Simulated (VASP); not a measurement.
# CrSbC3 (P4mm) in VASP: further runs

CrSbC3 is run at these levels: PBE; tasks: single point, relaxation of cell and atoms.

Program: VASP 6.6.1. These are calculated values, not measurements. Logs are shortened: lines on timing, memory, paths and dates and some standing lists are left out, and cuts for length are marked.

### 1 The cell of the first run

Symmetry: P4mm, No. 99, tetragonal system. Conventional cell: a = 4.034 Å, b = 4.034 Å, c = 3.868 Å, α = 90.00°, β = 90.00°, γ = 90.00°. Cr (site symmetry 4mm) has 6 C at 1.82 to 2.04 Å within 2.4 Å. Within 3.1 Å of Sb (site symmetry 4mm) lie 8 C at 2.32 to 2.98 Å and 4 Cr at 3.08 Å. Within 2.4 Å of C (site symmetry 4mm) lie 2 Cr at 1.82 to 2.04 Å. C (site symmetry 2mm) has 2 Cr at 2.02 Å and 2 Sb at 2.32 Å and 8 C at 2.73 to 2.86 Å within 2.9 Å.

### 2 Single point, PBE

The input, INCAR:

```
ALGO = Normal
EDIFF = 1E-6
ENCUT = 520
GGA = PE
ISIF = 2
ISMEAR = 0
LASPH = T
LCHARG = F
LREAL = F
LWAVE = F
NBANDS = 22
NELM = 80
PREC = Accurate
SIGMA = 0.1
```

The input, KPOINTS:

```
k-points
0
Gamma
  10 10 10
```

The input, POSCAR:

```
CrSbC3
1.0
    4.0338959060      0.0000000000      0.0000000000
    0.0000000000      4.0338959060      0.0000000000
    0.0000000000      0.0000000000      3.8680484055
Cr Sb C
1 1 3
Direct
    0.5000000000      0.5000000000      0.4607137417
    0.0000000000      0.0000000000      0.1569481001
    0.5000000000      0.5000000000      0.9324772401
    0.0000000000      0.5000000000      0.4549304590
    0.5000000000      0.0000000000      0.4549304590
```

Potentials or basis: VASP PAW PBE potentials, release 64 (Cr_pv, Sb, C).

The run is started by

```console
> cat potpaw_PBE.64/Cr_pv/POTCAR potpaw_PBE.64/Sb/POTCAR potpaw_PBE.64/C/POTCAR > POTCAR
> mpirun -np 1 vasp_std > vasp.out
```

OUTCAR:

```text
EDIFF = 1E-6
   ENCUT = 520
   GGA = PE
   ISIF = 2
   ISMEAR = 0
   LASPH = T
   LREAL = F
   NELM = 80
   PREC = Accurate

 ion  position               nearest neighbor table
   1  0.500  0.500  0.461-   3 1.82   4 2.02   5 2.02   5 2.02   4 2.02   3 2.04   2 3.08   2 3.08
                             2 3.08   2 3.08
   2  0.000  0.000  0.157-   4 2.32   5 2.32   4 2.32   5 2.32   1 3.08   1 3.08   1 3.08   1 3.08

   3  0.500  0.500  0.932-   1 1.82   1 2.04
   4  0.000  0.500  0.455-   1 2.02   1 2.02   2 2.32   2 2.32
   5  0.500  0.000  0.455-   1 2.02   1 2.02   2 2.32   2 2.32

  LATTYP: Found a simple tetragonal cell.
 ALAT       =     4.0338959060
 C/A-ratio  =     0.9588865195

  Lattice vectors:

 A1 = (   4.0338959060,   0.0000000000,   0.0000000000)
 A2 = (   0.0000000000,   4.0338959060,   0.0000000000)
 A3 = (   0.0000000000,   0.0000000000,   3.8680484055)

Analysis of symmetry for initial positions (statically):
=====================================================================
 Subroutine PRICEL returns:
 Original cell was already a primitive cell.

 Routine SETGRP: Setting up the symmetry group for a
 simple tetragonal supercell.

 Subroutine GETGRP returns: Found  8 space group operations
 (whereof  8 operations were pure point group operations)
 out of a pool of 16 trial point group operations.

The static configuration has the point symmetry C_4v.

Analysis of symmetry for dynamics (positions and initial velocities):
=====================================================================
 Subroutine PRICEL returns:
 Original cell was already a primitive cell.

 Routine SETGRP: Setting up the symmetry group for a
 simple tetragonal supercell.

 Subroutine GETGRP returns: Found  8 space group operations
 (whereof  8 operations were pure point group operations)
 out of a pool of 16 trial point group operations.

The dynamic configuration has the point symmetry C_4v.

 Subroutine INISYM returns: Found  8 space group operations
 (whereof  8 operations are pure point group operations),
 and found     1 'primitive' translations

----------------------------------------------------------------------------------------

                                     Primitive cell

  volume of cell :      62.9421

  direct lattice vectors                    reciprocal lattice vectors
     4.033895906  0.000000000  0.000000000     0.247899307  0.000000000  0.000000000
     0.000000000  4.033895906  0.000000000     0.000000000  0.247899307  0.000000000
     0.000000000  0.000000000  3.868048406     0.000000000  0.000000000  0.258528306

  length of vectors
     4.033895906  4.033895906  3.868048406     0.247899307  0.247899307  0.258528306

  position of ions in fractional coordinates (direct lattice)
     0.500000000  0.500000000  0.460713742
     0.000000000  0.000000000  0.156948100
     0.500000000  0.500000000  0.932477240
     0.000000000  0.500000000  0.454930459
     0.500000000  0.000000000  0.454930459

  ion indices of the primitive-cell ions
   primitive index   ion index
                 1           1
                 2           2
                 3           3
                 4           4
                 5           5

----------------------------------------------------------------------------------------

 KPOINTS: k-points

Automatic generation of k-mesh.
 Grid dimensions read from file:
 generate k-points for:   10   10   10

 Generating k-lattice:

  Cartesian coordinates                     Fractional coordinates (reciprocal lattice)
     0.024789931  0.000000000  0.000000000     0.100000000  0.000000000  0.000000000
     0.000000000  0.024789931  0.000000000     0.000000000  0.100000000  0.000000000
     0.000000000  0.000000000  0.025852831     0.000000000  0.000000000  0.100000000

  Length of vectors
     0.024789931  0.024789931  0.025852831

  Shift w.r.t. Gamma in fractional coordinates (k-lattice)
     0.000000000  0.000000000  0.000000000

 Subroutine IBZKPT returns following result:
 ===========================================

 Found    126 irreducible k-points:

 Following reciprocal coordinates:
            Coordinates               Weight
  0.000000  0.000000  0.000000      1.000000
  0.100000  0.000000  0.000000      4.000000
  0.200000  0.000000  0.000000      4.000000
  0.300000  0.000000  0.000000      4.000000
  0.400000  0.000000  0.000000      4.000000
  0.500000  0.000000  0.000000      2.000000
[... 16 lines left out ...]
  0.100000  0.000000  0.100000      8.000000
  0.200000  0.000000  0.100000      8.000000
 [... further k-points ...]
   k-points           NKPTS =    126   k-points in BZ     NKDIM =    126   number of bands    NBANDS=     22
   number of dos      NEDOS =    301   number of ions     NIONS =      5
   total plane-waves  NPLWV =  27000
   dimension x,y,z NGX =    30 NGY =   30 NGZ =   30
   dimension x,y,z NGXF=    60 NGYF=   60 NGZF=   60
   ions per type =               1   1   3
   NGX,Y,Z   is equivalent  to a cutoff of  12.36, 12.36, 12.89 a.u.
   NGXF,Y,Z  is equivalent  to a cutoff of  24.73, 24.73, 25.79 a.u.
 SYSTEM =  unknown system
   PREC   = accura    normal or accurate (medium, high low for compatibility)
   ISTART =      0    job   : 0-new  1-cont  2-samecut
   ICHARG =      2    charge: 1-file 2-atom 10-const
   ISPIN  =      1    spin polarized calculation?
   LNONCOLLINEAR =      F non collinear calculations
   LSORBIT =      F    spin-orbit coupling
   LASPH  =      T    aspherical Exc in radial PAW
   ENCUT  =  520.0 eV  38.22 Ry    6.18 a.u.   7.50  7.50  7.19*2*pi/ulx,y,z
   NELM   =     80;   NELMIN=  2; NELMDL= -5     # of ELM steps
   EDIFF  = 0.1E-05   stopping-criterion for ELM
   LREAL  =      F    real-space projection
   EDIFFG = 0.1E-04   stopping-criterion for IOM
   NSW    =      0    number of steps for IOM
   IBRION =     -1    ionic relax: 0-MD 1-quasi-New 2-CG
   NFREE  =      0    steps in history (QN), initial steepest desc. (CG)
   ISIF   =      2    stress and relaxation
   ISYM   =      2    0-nonsym 1-usesym 2-fastsym
   POTIM  = 0.5000    time-step for ionic-motion
   TEBEG  =    0.0;   TEEND  =   0.0 temperature during run
   PSTRESS=    0.0 pullay stress
   NELECT =      29.0000    total number of electrons
   NUPDOWN=      -1.0000    fix difference up-down
   EMIN   =  10.00;   EMAX   =-10.00  energy-range for DOS
   EFERMI =   0.00;   METHOD = LEGACY
   ISMEAR =     0;   SIGMA  =   0.10  broadening in eV -4-tet -1-fermi 0-gaus
   EFERMI_NEDOS =   21; number of points for ismear=-14 and -15
   IALGO  =     38    algorithm
   IMIX   =      4    mixing-type and parameters
     AMIX     =   0.40;   BMIX     =  1.00
     AMIX_MAG =   1.60;   BMIX_MAG =  1.00
  volume/ion in A,a.u.               =      12.59        84.95
  Fermi-wavevector in a.u.,A,eV,Ry     =   1.264427  2.389420 21.752661  1.598775
  Thomas-Fermi vector in A             =   2.397733
   LORBIT       =      0    0 simple, 1 ext, 2 COOP (PROOUT), +10 PAW based schemes
   GGA     = PE    functional components
   LHFCALC =     F    Hartree Fock is set to
   AEXX    =    0.0000 exact exchange contribution
   IVDW    =     0    specifies the selected vdW correction
   LEPSILON=     F    determine dielectric tensor
   LRPA    =     F    only Hartree local field effects (RPA)
 non-spin polarized calculation
 Gauss-broadening in eV      SIGMA  =   0.10
  energy-cutoff  :      520.00
  volume of cell :       62.94
 maximum number of plane-waves:      1718
   NGX = 15   NGY = 15   NGZ = 15

 number of electron      28.9999996 magnetization

 Free energy of the ion-electron system (eV)
  ---------------------------------------------------
  ext. energy  EPLUGINS =         0.00000000
  ---------------------------------------------------
  free energy    TOTEN  =       -32.73815045 eV

  energy without entropy =      -32.72285115  energy(sigma->0) =      -32.73050080

 E-fermi :   7.5214     XC(G=0): -11.3510

 val. band max:        7.5196308967   @ k =   0.4000   0.2000   0.1000
 cond. band min:       7.5295060765   @ k =   0.1000   0.0000   0.0000
 fundamental gap:      0.0098751798
 Fermi energy:         7.5214136582

 k-point     1 :       0.0000    0.0000    0.0000
  band No.  band energies     occupation
      1     -35.9862      2.00000
      2     -35.9862      2.00000
      3     -35.9182      2.00000
      4      -6.9522      2.00000
      5      -2.0761      2.00000
      6      -1.8953      2.00000
[... 14 lines left out ...]
     21      10.0074      0.00000
     22      11.3988      0.00000

 k-point     2 :       0.1000    0.0000    0.0000
  band No.  band energies     occupation
      1     -35.9865      2.00000
      2     -35.9862      2.00000
      3     -35.9182      2.00000
      4      -6.8676      2.00000
      5      -2.1484      2.00000
      6      -1.9516      2.00000
[... 14 lines left out ...]
     21      10.2648      0.00000
     22      11.6079      0.00000

 k-point     3 :       0.2000    0.0000    0.0000
  band No.  band energies     occupation
      1     -35.9870      2.00000
      2     -35.9861      2.00000
      3     -35.9181      2.00000
      4      -6.6163      2.00000
      5      -2.5831      2.00000
      6      -1.9221      2.00000
[... 14 lines left out ...]
     21      10.9155      0.00000
     22      12.1173      0.00000
[... 476 lines left out ...]
 k-point    23 :       0.1000    0.0000    0.1000
  band No.  band energies     occupation
      1     -35.9864      2.00000
      2     -35.9861      2.00000
      3     -35.9185      2.00000
      4      -6.8015      2.00000
      5      -2.1540      2.00000
      6      -1.9462      2.00000
[... 14 lines left out ...]
     21      10.2100      0.00000
     22      11.9390      0.00000

 k-point    24 :       0.2000    0.0000    0.1000
  band No.  band energies     occupation
      1     -35.9869      2.00000
      2     -35.9860      2.00000
      3     -35.9184      2.00000
      4      -6.5507      2.00000
      5      -2.5481      2.00000
      6      -1.9326      2.00000
[... 14 lines left out ...]
     21      10.9993      0.00000
     22      12.2259      0.00000

 [... further k-points ...]

------------------------ aborting loop because EDIFF is reached ----------------------------------------

  FORCE on cell =-STRESS in cart. coord.  units (eV):
  Direction    XX          YY          ZZ          XY          YZ          ZX
  --------------------------------------------------------------------------------------
  -------------------------------------------------------------------------------------
  Total       -0.0417570     -0.0417570     -0.0175643      0.0000000      0.0000000      0.0000000
  in kB       -1.0629149     -1.0629149     -0.4470947      0.0000000      0.0000000      0.0000000
  external PRESSURE =      -0.8576415 kB  Pullay stress =       0.0000000 kB

 VOLUME and BASIS-vectors are now :
 -----------------------------------------------------------------------------
  energy-cutoff  :      520.00
  volume of cell :       62.94
      direct lattice vectors                 reciprocal lattice vectors
     4.033895906  0.000000000  0.000000000     0.247899307  0.000000000  0.000000000
     0.000000000  4.033895906  0.000000000     0.000000000  0.247899307  0.000000000
     0.000000000  0.000000000  3.868048406     0.000000000  0.000000000  0.258528306

 POSITION                                       TOTAL-FORCE (eV/Angst)
 -----------------------------------------------------------------------------------
      2.01695      2.01695      1.78206         0.000000     -0.000000     -0.027222
      0.00000      0.00000      0.60708         0.000000     -0.000000     -0.031942
      2.01695      2.01695      3.60687         0.000000      0.000000      0.021431
      0.00000      2.01695      1.75969        -0.000000     -0.000000      0.018867
      2.01695      0.00000      1.75969         0.000000     -0.000000      0.018867
 -----------------------------------------------------------------------------------
    total drift:                                0.000000      0.000000      0.000133

  FREE ENERGIE OF THE ION-ELECTRON SYSTEM (eV)
  ---------------------------------------------------
  free  energy   TOTEN  =       -32.7381504481 eV

  energy  without entropy=      -32.7228511542  energy(sigma->0) =      -32.73050080
```

Wall time 1.8 min (1 thread of Intel Xeon Platinum 8559C (Emerald Rapids), shared host); peak memory 0.3 GiB.

What came out:

* Free energy: -32.7382 eV
* Pressure: -0.1 GPa
* Largest force: 0.032 eV/Å
* Band gap on the k mesh: zero (an odd number of electrons rules out a gap without spin polarisation)

Forces on the atoms (eV/Å):
```
Cr   0.000  0.000 -0.027
Sb   0.000  0.000 -0.032
C    0.000  0.000  0.021
C    0.000  0.000  0.019
C    0.000  0.000  0.019
```

Levels at points of the mesh, in eV from the Fermi level:
| k point | band 12 | band 13 | band 14 | band 15 | band 16 | band 17 | band 18 | band 19 |
| --- | --- | --- | --- | --- | --- | --- | --- | --- |
| (0.00, 0.00, 0.00) | -0.97 | -0.86 | -0.30 | -0.30 | 0.20 | 0.43 | 1.40 | 1.40 |
| (0.50, 0.00, 0.00) | -2.68 | -1.94 | -0.77 | 0.67 | 0.99 | 1.20 | 1.54 | 1.91 |
| (0.50, 0.50, 0.00) | -1.96 | -1.17 | -1.17 | -0.91 | 1.11 | 1.24 | 1.94 | 1.94 |
| (0.00, 0.00, 0.50) | -2.89 | -0.93 | -0.81 | 0.38 | 0.38 | 0.69 | 1.66 | 1.91 |
| (0.50, 0.00, 0.50) | -2.94 | -2.07 | -1.50 | -1.35 | 0.93 | 2.13 | 2.68 | 2.82 |
| (0.50, 0.50, 0.50) | -4.04 | -3.75 | 0.60 | 0.97 | 0.97 | 1.28 | 2.61 | 2.61 |

Caveat: spin-orbit coupling is left out, which moves the levels of the heavy elements; the run has no spin polarisation. Spin polarisation is off, so any magnetic state and its effect on volume and gap are missing.

### 3 Relaxation of cell and atoms, PBE

This run uses another cell than the first one, of 12.50 Å³/atom.

The input, INCAR:

```
PREC = Accurate ; ENCUT = 600
EDIFF = 1E-6 ; ISMEAR = 0
SIGMA = 0.1 ; LREAL = False
LASPH = True ; NELM = 60
ALGO = Normal ; ISIF = 3
LWAVE = False ; LCHARG = False
GGA = PE ; IBRION = 2
NSW = 100 ; EDIFFG = -0.01
```

The input, KPOINTS:

```
Automatic mesh
0
Gamma
  10 10 10
```

The input, POSCAR:

```
CrSbC3
1.0
    4.0306109292      0.0000000000      0.0000000000
    0.0000000000      4.0306109292      0.0000000000
    0.0000000000      0.0000000000      3.8461510192
Cr Sb C
1 1 3
Direct
    0.5000000000      0.5000000000      0.4472604607
    0.0000000000      0.0000000000      0.1588028250
    0.5000000000      0.5000000000      0.9351451348
    0.0000000000      0.5000000000      0.4593957897
    0.5000000000      0.0000000000      0.4593957897
```

Potentials or basis: VASP PAW PBE potentials, release 64 (Cr_pv, Sb, C).

The run is started by

```console
> cat potpaw_PBE.64/Cr_pv/POTCAR potpaw_PBE.64/Sb/POTCAR potpaw_PBE.64/C/POTCAR > POTCAR
> mpirun -np 1 vasp_std > vasp.out
```

Wall time 6.4 min (1 thread of Intel Xeon Platinum 8559C (Emerald Rapids), shared host); peak memory 0.34 GiB.

The run converged. Its results:

| Quantity | Value |
| --- | --- |
| Free energy | -32.7394 eV |
| Relaxed volume | 12.53 Å³/atom |
| Relaxed cell | a = 4.027 Å, b = 4.027 Å, c = 3.863 Å, α = 90.00°, β = 90.00°, γ = 90.00° |
| Space group after relaxing (to 0.1 Å) | P4mm (No. 99) |
| Energy gained by relaxing | 1.6 meV/atom |
| Ionic steps | 10 |
| Pressure after relaxing | 0.0 GPa |
| Largest force after relaxing | 0.008 eV/Å |
| Band gap on the k mesh | zero (an odd number of electrons rules out a gap without spin polarisation) |

Forces on the atoms (eV/Å):
```
Cr   0.000  0.000  0.001
Sb   0.000  0.000  0.008
C    0.000  0.000 -0.007
C    0.000  0.000 -0.001
C    0.000  0.000 -0.001
```

Step by step:
| step | energy change (eV) | largest force (eV/Å) | pressure (GPa) | volume (Å³) |
| --- | --- | --- | --- | --- |
| 1 | 0.0000 | 0.2549 | 0.19 | 62.48 |
| 2 | -0.0038 | 0.1639 | -0.16 | 62.62 |
| 3 | -0.0048 | 0.0803 | -0.43 | 62.73 |
| 4 | -0.0069 | 0.0890 | 0.31 | 62.49 |
| 5 | -0.0070 | 0.0937 | 0.44 | 62.45 |
| 6 | -0.0076 | 0.0306 | -0.18 | 62.70 |
| 7 | -0.0077 | 0.0222 | -0.03 | 62.64 |
| 8 | -0.0078 | 0.0136 | -0.02 | 62.65 |
| 9 | -0.0079 | 0.0142 | 0.00 | 62.66 |
| 10 | -0.0079 | 0.0076 | 0.02 | 62.66 |

Final structure:
```yaml
crystal:
  lattice:
    - [4.02741, 0.00000, 0.00000]
    - [0.00000, 4.02741, 0.00000]
    - [0.00000, 0.00000, 3.86309]
  atoms:
    - { symbol: Cr, position: [0.50000, 0.50000, 0.45929] }
    - { symbol: Sb, position: [0.00000, 0.00000, 0.15327] }
    - { symbol: C, position: [0.50000, 0.50000, 0.93415] }
    - { symbol: C, position: [0.00000, 0.50000, 0.45664] }
    - { symbol: C, position: [0.50000, 0.00000, 0.45664] }
```

Levels at points of the mesh, in eV from the Fermi level:
```
           k point  band 12  band 13  band 14  band 15  band 16  band 17  band 18
(0.00, 0.00, 0.00)    -0.95    -0.87    -0.30    -0.30     0.21     0.47     1.36
(0.50, 0.00, 0.00)    -2.71    -1.94    -0.75     0.72     1.01     1.18     1.49
(0.50, 0.50, 0.00)    -1.99    -1.20    -1.20    -0.93     1.12     1.27     1.94
(0.00, 0.00, 0.50)    -2.92    -0.95    -0.81     0.41     0.41     0.71     1.65
(0.50, 0.00, 0.50)    -2.96    -2.10    -1.53    -1.35     0.96     2.13     2.67
(0.50, 0.50, 0.50)    -4.06    -3.77     0.60     0.98     0.98     1.31     2.60
```

Caveat: spin-orbit coupling is left out, which moves the levels of the heavy elements; the run has no spin polarisation. Spin polarisation is off, so any magnetic state and its effect on volume and gap are missing.
